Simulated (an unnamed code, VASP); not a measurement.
# InP: VASP beside the unnamed code

```
CELL_PARAMETERS angstrom
0.00000 2.95379 2.86517
2.95379 0.00000 2.86517
2.95379 2.95379 0.00000
ATOMIC_POSITIONS crystal
In 0.00000 0.00000 0.00000
P 0.25000 0.25000 0.25000
```

Change from the starting cell: uniaxial_z strain -3.0%.

Alike in both runs: task single point; functional r2SCAN; k mesh 8 × 8 × 8; occupations fermi-dirac, width 0.02 eV; non-collinear spin, spin-orbit coupling.

```csv
,VASP,unnamed code
version,VASP 6.6.1,unnamed code
potentials or method,"VASP PAW PBE potentials, release 64 (In_d, P)","plane waves, PAW"
plane-wave cutoff (eV),520,500
valence electrons in the cell,18,18
```

|  | VASP | unnamed code | unnamed code less VASP |
| --- | --- | --- | --- |
| pressure (GPa) | 2.0 | 2.1 | +0.15 |
| traceless stress, the component that is largest in VASP (GPa) | 0.84 | 0.83 | -0.007 |

VASP's potentials were made for PBE, not for r2SCAN.

How long it took:

|  | VASP | unnamed code |
| --- | --- | --- |
| wall time | not given | 6.2 s |
| run on | 1 core | 2 threads |
| processor | virtual AMD Turin | AMD EPYC 7R13 (Zen 3) |
| GPUs | none | 1 NVIDIA H100 GPU |
| launch command | `mpirun -np 1 vasp_ncl > vasp.out` | not recorded |

Each time is that of a single run on a shared host, so it is rough. A time includes anything else that the run computed. The unnamed code was a development build.
